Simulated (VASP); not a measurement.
# AlFe (CsCl type) in VASP: further runs

The runs below take AlFe (CsCl type) through single point, with PBE.

Everything below comes from runs of VASP 6.6.1. Logs are shortened: lines on timing, memory, paths and dates and some standing lists are left out, and cuts for length are marked.

**1. The cell of the first run**

Symmetry: Pm-3m, No. 221, cubic system. The conventional cell has a = 2.870 Å, b = 2.870 Å, c = 2.870 Å, α = 90.00°, β = 90.00°, γ = 90.00°. Within 3.3 Å of Fe (site symmetry m-3m) lie 8 Al at 2.49 Å and 6 Fe at 2.87 Å. Within 3.3 Å of Al (site symmetry m-3m) lie 8 Fe at 2.49 Å and 6 Al at 2.87 Å.

**2. Single point, PBE**

File INCAR:

```
PREC = Accurate
ENCUT = 600
EDIFF = 1E-6
ISMEAR = -1
SIGMA = 0.1
LREAL = False
LASPH = True
NELM = 120
ALGO = Normal
ISIF = 2
LWAVE = False
LCHARG = False
GGA = PE
NBANDS = 12
GGA_COMPAT = False
```

File KPOINTS:

```
regular mesh
0
Gamma
  8 8 8
```

File POSCAR:

```
AlFe
1.0
    2.8700000000      0.0000000000      0.0000000000
    0.0000000000      2.8700000000      0.0000000000
    0.0000000000      0.0000000000      2.8700000000
Fe Al
1 1
Direct
    0.0000000000      0.0000000000      0.0000000000
    0.5000000000      0.5000000000      0.5000000000
```

Potentials or basis: VASP PAW PBE potentials, release 64 (Fe, Al).

The run is started by

```
cat potpaw_PBE.64/Fe/POTCAR potpaw_PBE.64/Al/POTCAR > POTCAR
mpirun -np 1 vasp_std > vasp.out
```

OUTCAR:

```text
PREC = Accurate
   ENCUT = 600
   EDIFF = 1E-6
   ISMEAR = -1
   LREAL = False
   LASPH = True
   NELM = 120
   ISIF = 2
   GGA = PE

 ion  position               nearest neighbor table
   1  0.000  0.000  0.000-   2 2.49   2 2.49   2 2.49   2 2.49   2 2.49   2 2.49   2 2.49   2 2.49

   2  0.500  0.500  0.500-   1 2.49   1 2.49   1 2.49   1 2.49   1 2.49   1 2.49   1 2.49   1 2.49

  LATTYP: Found a simple cubic cell.
 ALAT       =     2.8700000000

  Lattice vectors:

 A1 = (   2.8700000000,   0.0000000000,   0.0000000000)
 A2 = (   0.0000000000,   2.8700000000,   0.0000000000)
 A3 = (   0.0000000000,   0.0000000000,   2.8700000000)

Analysis of symmetry for initial positions (statically):
=====================================================================
 Subroutine PRICEL returns:
 Original cell was already a primitive cell.

 Routine SETGRP: Setting up the symmetry group for a
 simple cubic supercell.

 Subroutine GETGRP returns: Found 48 space group operations
 (whereof 48 operations were pure point group operations)
 out of a pool of 48 trial point group operations.

The static configuration has the point symmetry O_h .

Analysis of symmetry for dynamics (positions and initial velocities):
=====================================================================
 Subroutine PRICEL returns:
 Original cell was already a primitive cell.

 Routine SETGRP: Setting up the symmetry group for a
 simple cubic supercell.

 Subroutine GETGRP returns: Found 48 space group operations
 (whereof 48 operations were pure point group operations)
 out of a pool of 48 trial point group operations.

The dynamic configuration has the point symmetry O_h .

 Subroutine INISYM returns: Found 48 space group operations
 (whereof 48 operations are pure point group operations),
 and found     1 'primitive' translations

----------------------------------------------------------------------------------------

                                     Primitive cell

  volume of cell :      23.6399

  direct lattice vectors                    reciprocal lattice vectors
     2.870000000  0.000000000  0.000000000     0.348432056  0.000000000  0.000000000
     0.000000000  2.870000000  0.000000000     0.000000000  0.348432056  0.000000000
     0.000000000  0.000000000  2.870000000     0.000000000  0.000000000  0.348432056

  length of vectors
     2.870000000  2.870000000  2.870000000     0.348432056  0.348432056  0.348432056

  position of ions in fractional coordinates (direct lattice)
     0.000000000  0.000000000  0.000000000
     0.500000000  0.500000000  0.500000000

  ion indices of the primitive-cell ions
   primitive index   ion index
                 1           1
                 2           2

----------------------------------------------------------------------------------------

 KPOINTS: regular mesh

Automatic generation of k-mesh.
 Grid dimensions read from file:
 generate k-points for:    8    8    8

 Generating k-lattice:

  Cartesian coordinates                     Fractional coordinates (reciprocal lattice)
     0.043554007  0.000000000  0.000000000     0.125000000  0.000000000  0.000000000
     0.000000000  0.043554007  0.000000000     0.000000000  0.125000000  0.000000000
     0.000000000  0.000000000  0.043554007     0.000000000  0.000000000  0.125000000

  Length of vectors
     0.043554007  0.043554007  0.043554007

  Shift w.r.t. Gamma in fractional coordinates (k-lattice)
     0.000000000  0.000000000  0.000000000

 Subroutine IBZKPT returns following result:
 ===========================================

 Found     35 irreducible k-points:

 Following reciprocal coordinates:
            Coordinates               Weight
  0.000000  0.000000  0.000000      1.000000
  0.125000  0.000000  0.000000      6.000000
  0.250000  0.000000  0.000000      6.000000
  0.375000  0.000000  0.000000      6.000000
  0.500000  0.000000  0.000000      3.000000
  0.125000  0.125000  0.000000     12.000000
[... 16 lines left out ...]
  0.375000  0.375000  0.125000     24.000000
  0.500000  0.375000  0.125000     24.000000
 [... further k-points ...]
   k-points           NKPTS =     35   k-points in BZ     NKDIM =     35   number of bands    NBANDS=     12
   number of dos      NEDOS =    301   number of ions     NIONS =      2
   total plane-waves  NPLWV =  13824
   dimension x,y,z NGX =    24 NGY =   24 NGZ =   24
   dimension x,y,z NGXF=    48 NGYF=   48 NGZF=   48
   ions per type =               1   1
   NGX,Y,Z   is equivalent  to a cutoff of  13.90, 13.90, 13.90 a.u.
   NGXF,Y,Z  is equivalent  to a cutoff of  27.80, 27.80, 27.80 a.u.
 SYSTEM =  unknown system
   PREC   = accura    normal or accurate (medium, high low for compatibility)
   ISTART =      0    job   : 0-new  1-cont  2-samecut
   ICHARG =      2    charge: 1-file 2-atom 10-const
   ISPIN  =      1    spin polarized calculation?
   LNONCOLLINEAR =      F non collinear calculations
   LSORBIT =      F    spin-orbit coupling
   LASPH  =      T    aspherical Exc in radial PAW
   ENCUT  =  600.0 eV  44.10 Ry    6.64 a.u.   5.73  5.73  5.73*2*pi/ulx,y,z
   NELM   =    120;   NELMIN=  2; NELMDL= -5     # of ELM steps
   EDIFF  = 0.1E-05   stopping-criterion for ELM
   LREAL  =      F    real-space projection
   EDIFFG = 0.1E-04   stopping-criterion for IOM
   NSW    =      0    number of steps for IOM
   IBRION =     -1    ionic relax: 0-MD 1-quasi-New 2-CG
   NFREE  =      0    steps in history (QN), initial steepest desc. (CG)
   ISIF   =      2    stress and relaxation
   ISYM   =      2    0-nonsym 1-usesym 2-fastsym
   POTIM  = 0.5000    time-step for ionic-motion
   TEBEG  =    0.0;   TEEND  =   0.0 temperature during run
   PSTRESS=    0.0 pullay stress
   NELECT =      11.0000    total number of electrons
   NUPDOWN=      -1.0000    fix difference up-down
   EMIN   =  10.00;   EMAX   =-10.00  energy-range for DOS
   EFERMI =   0.00;   METHOD = LEGACY
   ISMEAR =    -1;   SIGMA  =   0.10  broadening in eV -4-tet -1-fermi 0-gaus
   EFERMI_NEDOS =   21; number of points for ismear=-14 and -15
   IALGO  =     38    algorithm
   IMIX   =      4    mixing-type and parameters
     AMIX     =   0.40;   BMIX     =  1.00
     AMIX_MAG =   1.60;   BMIX_MAG =  1.00
  volume/ion in A,a.u.               =      11.82        79.76
  Fermi-wavevector in a.u.,A,eV,Ry     =   1.268597  2.397302 21.896393  1.609339
  Thomas-Fermi vector in A             =   2.401684
   LORBIT       =      0    0 simple, 1 ext, 2 COOP (PROOUT), +10 PAW based schemes
   GGA     = PE    functional components
   LHFCALC =     F    Hartree Fock is set to
   AEXX    =    0.0000 exact exchange contribution
   IVDW    =     0    specifies the selected vdW correction
   LEPSILON=     F    determine dielectric tensor
   LRPA    =     F    only Hartree local field effects (RPA)
 non-spin polarized calculation
  energy-cutoff  :      600.00
  volume of cell :       23.64
 maximum number of plane-waves:       840
 NGX is ok and might be reduce to    24
   NGX = 11   NGY = 11   NGZ = 11

 number of electron      10.9999996 magnetization

 Free energy of the ion-electron system (eV)
  ---------------------------------------------------
  ext. energy  EPLUGINS =         0.00000000
  ---------------------------------------------------
  free energy    TOTEN  =       -12.64898927 eV

  energy without entropy =      -12.54546106  energy(sigma->0) =      -12.59722516

 E-fermi :   7.9540     XC(G=0): -12.1685

 val. band max:        7.9229810478   @ k =   0.1250   0.0000   0.0000
 cond. band min:       7.9742940521   @ k =   0.3750   0.3750   0.3750
 fundamental gap:      0.0513130043
 Fermi energy:         7.9540246815

 k-point     1 :       0.0000    0.0000    0.0000
  band No.  band energies     occupation
      1      -2.3686      2.00000
      2       5.7307      2.00000
      3       5.7307      2.00000
      4       8.0998      0.37753
      5       8.0998      0.37751
      6       8.0998      0.37751
      7      14.4650      0.00000
      8      14.4650      0.00000
      9      14.4650      0.00000
     10      17.4401      0.00000
     11      17.4401      0.00000
     12      23.8435      0.00000

 k-point     2 :       0.1250    0.0000    0.0000
  band No.  band energies     occupation
      1      -2.0753      2.00000
      2       5.6788      2.00000
      3       5.8194      2.00000
      4       7.9230      1.15402
      5       7.9230      1.15398
      6       8.1184      0.32402
      7      12.5666      0.00000
      8      14.8892      0.00000
      9      14.8892      0.00000
     10      17.3586      0.00000
     11      19.1457      0.00000
     12      24.7960      0.00000

 k-point     3 :       0.2500    0.0000    0.0000
  band No.  band energies     occupation
      1      -1.2130      2.00000
      2       5.2274      2.00000
      3       6.0441      2.00000
      4       7.5468      1.96651
      5       7.5468      1.96650
      6       8.1634      0.21933
      7      10.3811      0.00000
      8      16.0170      0.00000
      9      16.0170      0.00000
     10      17.1347      0.00000
     11      20.9091      0.00000
     12      24.6718      0.00000
[... 286 lines left out ...]
 k-point    23 :       0.3750    0.3750    0.1250
  band No.  band energies     occupation
      1       2.3917      2.00000
      2       5.0010      2.00000
      3       5.6816      2.00000
      4       6.7502      1.99999
      5       7.5446      1.96720
      6       7.6068      1.93975
      7       9.5002      0.00000
      8      12.0259      0.00000
      9      14.3002      0.00000
     10      17.4682      0.00000
     11      21.2371      0.00000
     12      21.4418      0.00000

 k-point    24 :       0.5000    0.3750    0.1250
  band No.  band energies     occupation
      1       3.1184      2.00000
      2       4.6128      2.00000
      3       5.8150      2.00000
      4       6.5646      2.00000
      5       7.6195      1.93187
      6       7.8081      1.62296
      7       9.0546      0.00003
      8      12.4044      0.00000
      9      12.9478      0.00000
     10      18.3699      0.00000
     11      20.0184      0.00000
     12      21.8677      0.00000

 [... further k-points ...]

------------------------ aborting loop because EDIFF is reached ----------------------------------------

  FORCE on cell =-STRESS in cart. coord.  units (eV):
  Direction    XX          YY          ZZ          XY          YZ          ZX
  --------------------------------------------------------------------------------------
  -------------------------------------------------------------------------------------
  Total        0.0494839      0.0494839      0.0494839      0.0000000     -0.0000000      0.0000000
  in kB        3.3537362      3.3537362      3.3537362      0.0000000     -0.0000000      0.0000000
  external PRESSURE =       3.3537362 kB  Pullay stress =       0.0000000 kB

 VOLUME and BASIS-vectors are now :
 -----------------------------------------------------------------------------
  energy-cutoff  :      600.00
  volume of cell :       23.64
      direct lattice vectors                 reciprocal lattice vectors
     2.870000000  0.000000000  0.000000000     0.348432056  0.000000000  0.000000000
     0.000000000  2.870000000  0.000000000     0.000000000  0.348432056  0.000000000
     0.000000000  0.000000000  2.870000000     0.000000000  0.000000000  0.348432056

 POSITION                                       TOTAL-FORCE (eV/Angst)
 -----------------------------------------------------------------------------------
      0.00000      0.00000      0.00000         0.000000      0.000000      0.000000
      1.43500      1.43500      1.43500         0.000000      0.000000      0.000000
 -----------------------------------------------------------------------------------
    total drift:                                0.000000      0.000000      0.000000

  FREE ENERGIE OF THE ION-ELECTRON SYSTEM (eV)
  ---------------------------------------------------
  free  energy   TOTEN  =       -12.6489892698 eV

  energy  without entropy=      -12.5454610569  energy(sigma->0) =      -12.59722516
```

It took 9.8 s on 1 thread of AMD EPYC 7R43 (Zen 3), shared host; peak memory 0.11 GiB.

Results:

```
Free energy            : -12.6490 eV
Pressure               : 0.3 GPa
Band gap on the k mesh : zero (an odd number of electrons rules out a gap without spin polarisation)
```

Levels at points of the mesh, in eV from the Fermi level:
```
           k point  band 4  band 5  band 6  band 7  band 8  band 9
(0.00, 0.00, 0.00)    0.15    0.15    0.15    6.51    6.51    6.51
(0.50, 0.00, 0.00)   -0.86   -0.86    0.27    1.27    8.79   11.24
(0.50, 0.50, 0.00)   -2.01   -0.61   -0.61    0.84    3.55    4.44
(0.50, 0.50, 0.50)    0.88    0.88    3.12    3.12    3.12    4.39
```

Caveat: the run has no spin polarisation.

**3. Single point, PBE**

File INCAR:

```
PREC = Accurate
ENCUT = 600
EDIFF = 1E-6
ISMEAR = -1
SIGMA = 0.1
LREAL = F
LASPH = T
NELM = 120
ALGO = Normal
ISIF = 2
LWAVE = F
LCHARG = T
GGA = PE
LELF = T
LVHAR = T
NBANDS = 12
GGA_COMPAT = F
```

KPOINTS is that of step 2.

Edit POSCAR of step 2 so:

```diff
@@ -8,3 +8,3 @@
 Direct
-    0.0000000000      0.0000000000      0.0000000000
+    0.0069686411      0.0000000000      0.0000000000
     0.5000000000      0.5000000000      0.5000000000
```

Potentials or basis: VASP PAW PBE potentials, release 64 (Fe, Al).

The run is started by

```
cat potpaw_PBE.64/Fe/POTCAR potpaw_PBE.64/Al/POTCAR > POTCAR
mpirun -np 1 vasp_std > vasp.out
```

Wall time 19 s (1 thread of AMD EPYC 7R43 (Zen 3), shared host); peak memory 0.12 GiB.

Results (log left out):

| Property | Result |
| --- | --- |
| Free energy | -12.6474 eV |
| Pressure | 0.4 GPa |
| Largest force | 0.162 eV/Å |
| Band gap on the k mesh | zero (an odd number of electrons rules out a gap without spin polarisation) |

Forces on the atoms (eV/Å):
```
Fe  -0.162  0.000  0.000
Al   0.162  0.000  0.000
```

Levels at points of the mesh, in eV from the Fermi level:
```
           k point  band 3  band 4  band 5  band 6  band 7  band 8  band 9  band 10
(0.00, 0.00, 0.00)   -2.22    0.15    0.15    0.15    6.51    6.51    6.51     9.49
(0.50, 0.00, 0.00)   -1.56   -0.86   -0.86    0.27    1.27    8.79   11.24    11.24
(0.00, 0.50, 0.00)   -1.56   -0.86   -0.86    0.27    1.27    8.79   11.24    11.24
(0.50, 0.50, 0.00)   -2.01   -2.01   -0.61   -0.61    0.84    3.55    4.44    12.98
(0.00, 0.50, 0.50)   -2.01   -2.01   -0.61   -0.61    0.84    3.54    4.44    12.98
(0.50, 0.50, 0.50)   -3.32    0.88    0.88    3.12    3.12    3.12    4.39     6.25
```

Caveat: the run has no spin polarisation.
